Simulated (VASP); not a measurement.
# Rh (I4/mmm) in VASP: a series of runs

Rh is run at these levels: LDA; tasks: single point.

All numbers are computed with VASP 6.6.1; they aren't measurements. Logs are shortened: lines on timing, memory, paths and dates and some standing lists are left out, and cuts for length are marked.

### Step 1. The cell of the first run

The structure is tetragonal, space group I4/mmm (No. 139). The conventional cell has a = 2.689 Å, b = 2.689 Å, c = 3.689 Å, α = 90.00°, β = 90.00°, γ = 90.00°. Within 3.5 Å of Rh (site symmetry 4/mmm) lie 12 Rh at 2.65 to 2.69 Å.

### Step 2. Single point, LDA

INCAR reads:

```
SYSTEM = Rh
PREC     = Accurate       ! precision mode
ENCUT    = 500            ! plane-wave cutoff, eV
EDIFF    = 1E-6           ! SCF threshold, eV
ISMEAR   = 0              ! smearing method
SIGMA    = 0.15           ! smearing width, eV
LREAL    = .False.        ! projectors in reciprocal space
LASPH    = .True.         ! aspherical terms in the spheres
NELM     = 120            ! most SCF steps
ALGO     = Normal         ! electronic algorithm
ISIF     = 2              ! what is computed and relaxed
LWAVE    = .False.        ! write WAVECAR
LCHARG   = .False.        ! write CHGCAR
NBANDS   = 14             ! bands
GGA_COMPAT= .False.
```

KPOINTS reads:

```
Automatic mesh
0
Gamma
  22 22 22
  0 0 0
```

POSCAR reads:

```
Rh
1.0
    0.0000000000      1.9015500000      1.9015500000
    1.8445035000      0.0000000000      1.9015500000
    1.8445035000      1.9015500000      0.0000000000
Rh
1
Direct
    0.0000000000      0.0000000000      0.0000000000
```

Potentials or basis: VASP PAW LDA potentials, release 64 (Rh_pv).

Launch:

```sh
$ cat potpaw_LDA.64/Rh_pv/POTCAR > POTCAR
$ mpirun -np 1 vasp_std > vasp.out
```

OUTCAR:

```text
SYSTEM = Rh
   PREC = Accurate
   ENCUT = 500
   EDIFF = 1E-6
   ISMEAR = 0
   LREAL = .False.
   LASPH = .True.
   NELM = 120
   ISIF = 2

 ion  position               nearest neighbor table
   1  0.000  0.000  0.000-

  LATTYP: Found a body centered tetragonal cell.
 ALAT       =     2.6891977995
 C/A-ratio  =     1.3717871555

  Lattice vectors:

 A1 = (  -1.8445035000,   0.0000000000,  -1.9015500000)
 A2 = (  -1.8445035000,   0.0000000000,   1.9015500000)
 A3 = (   1.8445035000,   1.9015500000,   0.0000000000)

Analysis of symmetry for initial positions (statically):
=====================================================================
 Subroutine PRICEL returns:
 Original cell was already a primitive cell.

 Routine SETGRP: Setting up the symmetry group for a
 body centered tetragonal supercell.

 Subroutine GETGRP returns: Found 16 space group operations
 (whereof 16 operations were pure point group operations)
 out of a pool of 16 trial point group operations.

The static configuration has the point symmetry D_4h.

Analysis of symmetry for dynamics (positions and initial velocities):
=====================================================================
 Subroutine PRICEL returns:
 Original cell was already a primitive cell.

 Routine SETGRP: Setting up the symmetry group for a
 body centered tetragonal supercell.

 Subroutine GETGRP returns: Found 16 space group operations
 (whereof 16 operations were pure point group operations)
 out of a pool of 16 trial point group operations.

The dynamic configuration has the point symmetry D_4h.

 Subroutine INISYM returns: Found 16 space group operations
 (whereof 16 operations are pure point group operations),
 and found     1 'primitive' translations

----------------------------------------------------------------------------------------

                                     Primitive cell

  volume of cell :      13.3391

  direct lattice vectors                    reciprocal lattice vectors
     0.000000000  1.901550000  1.901550000    -0.271075658  0.262943388  0.262943388
     1.844503500  0.000000000  1.901550000     0.271075658 -0.262943388  0.262943388
     1.844503500  1.901550000  0.000000000     0.271075658  0.262943388 -0.262943388

  length of vectors
     2.689197800  2.649166957  2.649166957     0.460174384  0.460174384  0.460174384

  position of ions in fractional coordinates (direct lattice)
     0.000000000  0.000000000  0.000000000

  ion indices of the primitive-cell ions
   primitive index   ion index
                 1           1

----------------------------------------------------------------------------------------

 KPOINTS: Automatic mesh

Automatic generation of k-mesh.
 Grid dimensions read from file:
 generate k-points for:   22   22   22

 Generating k-lattice:

  Cartesian coordinates                     Fractional coordinates (reciprocal lattice)
    -0.012321621  0.011951972  0.011951972     0.045454545  0.000000000  0.000000000
     0.012321621 -0.011951972  0.011951972     0.000000000  0.045454545 -0.000000000
     0.012321621  0.011951972 -0.011951972     0.000000000 -0.000000000  0.045454545

  Length of vectors
     0.020917017  0.020917017  0.020917017

  Shift w.r.t. Gamma in fractional coordinates (k-lattice)
     0.000000000  0.000000000  0.000000000

 Subroutine IBZKPT returns following result:
 ===========================================

 Found    834 irreducible k-points:

 Following reciprocal coordinates:
            Coordinates               Weight
  0.000000  0.000000  0.000000      1.000000
  0.045455 -0.000000 -0.000000      8.000000
  0.090909 -0.000000 -0.000000      8.000000
  0.136364  0.000000  0.000000      8.000000
  0.181818  0.000000  0.000000      8.000000
  0.227273 -0.000000 -0.000000      8.000000
[... 16 lines left out ...]
  0.500000  0.045455  0.000000     16.000000
 -0.454545  0.045455  0.000000     16.000000
 [... further k-points ...]
   k-points           NKPTS =    834   k-points in BZ     NKDIM =    834   number of bands    NBANDS=     14
   number of dos      NEDOS =    301   number of ions     NIONS =      1
   total plane-waves  NPLWV =   8000
   dimension x,y,z NGX =    20 NGY =   20 NGZ =   20
   dimension x,y,z NGXF=    40 NGYF=   40 NGZF=   40
   ions per type =               1
   NGX,Y,Z   is equivalent  to a cutoff of  12.36, 12.55, 12.55 a.u.
   NGXF,Y,Z  is equivalent  to a cutoff of  24.73, 25.10, 25.10 a.u.
 SYSTEM =  Rh
   PREC   = accura    normal or accurate (medium, high low for compatibility)
   ISTART =      0    job   : 0-new  1-cont  2-samecut
   ICHARG =      2    charge: 1-file 2-atom 10-const
   ISPIN  =      1    spin polarized calculation?
   LNONCOLLINEAR =      F non collinear calculations
   LSORBIT =      F    spin-orbit coupling
   LASPH  =      T    aspherical Exc in radial PAW
   ENCUT  =  500.0 eV  36.75 Ry    6.06 a.u.   4.90  4.83  4.83*2*pi/ulx,y,z
   NELM   =    120;   NELMIN=  2; NELMDL= -5     # of ELM steps
   EDIFF  = 0.1E-05   stopping-criterion for ELM
   LREAL  =      F    real-space projection
   EDIFFG = 0.1E-04   stopping-criterion for IOM
   NSW    =      0    number of steps for IOM
   IBRION =     -1    ionic relax: 0-MD 1-quasi-New 2-CG
   NFREE  =      0    steps in history (QN), initial steepest desc. (CG)
   ISIF   =      2    stress and relaxation
   ISYM   =      2    0-nonsym 1-usesym 2-fastsym
   POTIM  = 0.5000    time-step for ionic-motion
   TEBEG  =    0.0;   TEEND  =   0.0 temperature during run
   PSTRESS=    0.0 pullay stress
   NELECT =      15.0000    total number of electrons
   NUPDOWN=      -1.0000    fix difference up-down
   EMIN   =  10.00;   EMAX   =-10.00  energy-range for DOS
   EFERMI =   0.00;   METHOD = LEGACY
   ISMEAR =     0;   SIGMA  =   0.15  broadening in eV -4-tet -1-fermi 0-gaus
   EFERMI_NEDOS =   21; number of points for ismear=-14 and -15
   IALGO  =     38    algorithm
   IMIX   =      4    mixing-type and parameters
     AMIX     =   0.40;   BMIX     =  1.00
     AMIX_MAG =   1.60;   BMIX_MAG =  1.00
  volume/ion in A,a.u.               =      13.34        90.02
  Fermi-wavevector in a.u.,A,eV,Ry     =   1.702408  3.217084 39.432299  2.898192
  Thomas-Fermi vector in A             =   2.782183
   LORBIT       =      0    0 simple, 1 ext, 2 COOP (PROOUT), +10 PAW based schemes
   GGA     = CA    functional components
   LHFCALC =     F    Hartree Fock is set to
   AEXX    =    0.0000 exact exchange contribution
   IVDW    =     0    specifies the selected vdW correction
   LEPSILON=     F    determine dielectric tensor
   LRPA    =     F    only Hartree local field effects (RPA)
 non-spin polarized calculation
 Gauss-broadening in eV      SIGMA  =   0.15
  energy-cutoff  :      500.00
  volume of cell :       13.34
 maximum number of plane-waves:       350
   NGX =  9   NGY =  9   NGZ =  9

 number of electron      15.0000005 magnetization

 Free energy of the ion-electron system (eV)
  ---------------------------------------------------
  ext. energy  EPLUGINS =         0.00000000
  ---------------------------------------------------
  free energy    TOTEN  =        -8.68379073 eV

  energy without entropy =       -8.66956324  energy(sigma->0) =       -8.67667698

 E-fermi :  12.2751     XC(G=0): -14.5451

 val. band max:       12.2723261731   @ k =   0.4091   0.1364   0.0455
 cond. band min:      12.2765747711   @ k =   0.2727  -0.3182   0.0909
 fundamental gap:      0.0042485979
 Fermi energy:        12.2751101707

 k-point     1 :       0.0000    0.0000    0.0000
  band No.  band energies     occupation
      1     -33.9432      2.00000
      2     -33.9432      2.00000
      3     -33.9252      2.00000
      4       4.0249      2.00000
      5       8.9138      2.00000
      6       8.9138      2.00000
      7       9.2498      2.00000
      8      11.0368      2.00000
      9      11.4491      2.00000
     10      28.2156      0.00000
     11      32.5447      0.00000
     12      33.4534      0.00000
     13      33.4534      0.00000
     14      34.4521      0.00000

 k-point     2 :       0.0455   -0.0000   -0.0000
  band No.  band energies     occupation
      1     -33.9573      2.00000
      2     -33.9459      2.00000
      3     -33.9305      2.00000
      4       4.1114      2.00000
      5       8.8991      2.00000
      6       8.9485      2.00000
      7       9.2589      2.00000
      8      11.0201      2.00000
      9      11.4252      2.00000
     10      28.3461      0.00000
     11      32.5440      0.00000
     12      33.1440      0.00000
     13      33.5823      0.00000
     14      34.4060      0.00000

 k-point     3 :       0.0909   -0.0000   -0.0000
  band No.  band energies     occupation
      1     -34.0061      2.00000
      2     -33.9538      2.00000
      3     -33.9383      2.00000
      4       4.3633      2.00000
      5       8.8338      2.00000
      6       9.0428      2.00000
      7       9.3135      2.00000
      8      10.9822      2.00000
      9      11.3640      2.00000
     10      28.7117      0.00000
     11      32.1688      0.00000
     12      32.5485      0.00000
     13      33.9613      0.00000
     14      34.6608      0.00000
[... 324 lines left out ...]
 k-point    23 :       0.5000    0.0455    0.0000
  band No.  band energies     occupation
      1     -34.7583      2.00000
      2     -34.0834      2.00000
      3     -34.0329      2.00000
      4       5.9160      2.00000
      5       8.7393      2.00000
      6       9.1660      2.00000
      7      12.0269      1.98074
      8      12.8526      0.00000
      9      13.8431      0.00000
     10      21.2186      0.00000
     11      27.8296      0.00000
     12      32.5459      0.00000
     13      33.2831      0.00000
     14      33.8543      0.00000

 k-point    24 :      -0.4545    0.0455    0.0000
  band No.  band energies     occupation
      1     -34.7536      2.00000
      2     -34.0845      2.00000
      3     -34.0303      2.00000
      4       5.9233      2.00000
      5       8.7527      2.00000
      6       9.1703      2.00000
      7      11.9938      1.99200
      8      12.7559      0.00001
      9      13.8170      0.00000
     10      21.3499      0.00000
     11      27.8597      0.00000
     12      32.5457      0.00000
     13      33.2042      0.00000
     14      34.0667      0.00000

 [... further k-points ...]
[... 5 lines left out ...]
  --------------------------------------------------------------------------------------
  -------------------------------------------------------------------------------------
  Total        0.3097429     -0.3485328     -0.3485328      0.0000000      0.0000000      0.0000000
  in kB       37.2037679    -41.8628985    -41.8628985      0.0000000      0.0000000      0.0000000
  external PRESSURE =     -15.5073430 kB  Pullay stress =       0.0000000 kB

 VOLUME and BASIS-vectors are now :
 -----------------------------------------------------------------------------
  energy-cutoff  :      500.00
  volume of cell :       13.34
      direct lattice vectors                 reciprocal lattice vectors
     0.000000000  1.901550000  1.901550000    -0.271075658  0.262943388  0.262943388
     1.844503500  0.000000000  1.901550000     0.271075658 -0.262943388  0.262943388
     1.844503500  1.901550000  0.000000000     0.271075658  0.262943388 -0.262943388

 POSITION                                       TOTAL-FORCE (eV/Angst)
 -----------------------------------------------------------------------------------
      0.00000      0.00000      0.00000         0.000000      0.000000     -0.000000
 -----------------------------------------------------------------------------------
    total drift:                                0.000000      0.000000      0.000000

  FREE ENERGIE OF THE ION-ELECTRON SYSTEM (eV)
  ---------------------------------------------------
  free  energy   TOTEN  =        -8.6837907258 eV

  energy  without entropy=       -8.6695632402  energy(sigma->0) =       -8.67667698
```

Run time: 79 s. Hardware: 1 thread of Intel Xeon (Emerald Rapids), shared host; peak memory 0.23 GiB.

What came out:

- Free energy: -8.6838 eV
- Pressure: -1.6 GPa
- Band gap on the k mesh: zero (an odd number of electrons rules out a gap without spin polarisation)

Stress tensor (GPa, compression positive):
```
 3.72  0.00  0.00
 0.00 -4.19  0.00
 0.00  0.00 -4.19
```

Levels at points of the mesh, in eV from the Fermi level:
| k point | band 3 | band 4 | band 5 | band 6 | band 7 | band 8 | band 9 | band 10 | band 11 | band 12 |
| --- | --- | --- | --- | --- | --- | --- | --- | --- | --- | --- |
| (0.00, 0.00, 0.00) | -46.20 | -8.25 | -3.36 | -3.36 | -3.03 | -1.24 | -0.83 | 15.94 | 20.27 | 21.18 |
| (0.50, 0.00, 0.00) | -46.30 | -6.43 | -3.51 | -3.14 | 0.53 | 0.67 | 0.71 | 8.91 | 15.44 | 20.27 |
| (0.50, 0.50, 0.00) | -46.48 | -6.63 | -6.25 | 0.60 | 0.89 | 1.18 | 3.03 | 12.35 | 13.40 | 13.77 |
| (0.00, 0.50, 0.50) | -46.55 | -6.64 | -6.28 | 0.59 | 1.07 | 1.07 | 3.70 | 13.02 | 13.02 | 13.23 |

Caveat: the stress differs along the axes, from -4 to 4 GPa.

### Step 3. Single point, LDA

This run uses another cell than the first one, of 13.89 Å³/atom.

INCAR reads:

```
SYSTEM = Rh
PREC     = Accurate       ! precision mode
ENCUT    = 500            ! plane-wave cutoff, eV
EDIFF    = 1E-6           ! SCF threshold, eV
ISMEAR   = 0              ! smearing method
SIGMA    = 0.15           ! smearing width, eV
LREAL    = .FALSE.        ! projectors in reciprocal space
LASPH    = .TRUE.         ! aspherical terms in the spheres
NELM     = 120            ! most SCF steps
ALGO     = Normal         ! electronic algorithm
ISIF     = 2              ! what is computed and relaxed
LWAVE    = .FALSE.        ! write WAVECAR
LCHARG   = .FALSE.        ! write CHGCAR
GGA      = CA             ! functional
NBANDS   = 14             ! bands
GGA_COMPAT= .FALSE.
```

KPOINTS reads:

```
regular mesh
0
G
  22 22 22
  0 0 0
```

POSCAR reads:

```
Rh
1.0
    0.0000000000      1.9015500000      1.9015500000
    1.9205655000      0.0000000000      1.9015500000
    1.9205655000      1.9015500000      0.0000000000
Rh
1
Direct
    0.0000000000      0.0000000000      0.0000000000
```

Potentials or basis: VASP PAW LDA potentials, release 64 (Rh_pv).

Launch:

```sh
$ cat potpaw_LDA.64/Rh_pv/POTCAR > POTCAR
$ mpirun -np 1 vasp_std > vasp.out
```

Wall time 80 s (1 thread of Intel Xeon (Emerald Rapids), shared host); peak memory 0.24 GiB.

Results (log left out):

- Free energy: -8.6643 eV
- Pressure: -12.9 GPa
- Band gap on the k mesh: zero (an odd number of electrons rules out a gap without spin polarisation)

Stress tensor (GPa, compression positive):
```
-14.45   0.00   0.00
  0.00 -12.06   0.00
  0.00   0.00 -12.06
```

Levels at points of the mesh, in eV from the Fermi level:
| k point | band 3 | band 4 | band 5 | band 6 | band 7 | band 8 | band 9 | band 10 | band 11 | band 12 |
| --- | --- | --- | --- | --- | --- | --- | --- | --- | --- | --- |
| (0.00, 0.00, 0.00) | -46.14 | -7.95 | -3.13 | -3.02 | -3.02 | -1.03 | -0.90 | 15.96 | 20.38 | 21.11 |
| (0.50, 0.00, 0.00) | -46.24 | -6.08 | -3.18 | -3.07 | 0.55 | 0.60 | 0.71 | 8.48 | 15.47 | 20.38 |
| (0.50, 0.50, 0.00) | -46.41 | -6.24 | -5.89 | 0.55 | 0.93 | 1.03 | 3.26 | 12.21 | 13.04 | 13.14 |
| (0.00, 0.50, 0.50) | -46.40 | -6.24 | -5.89 | 0.56 | 0.97 | 0.97 | 3.05 | 11.93 | 13.27 | 13.27 |

Caveat: the cell stands under tension.
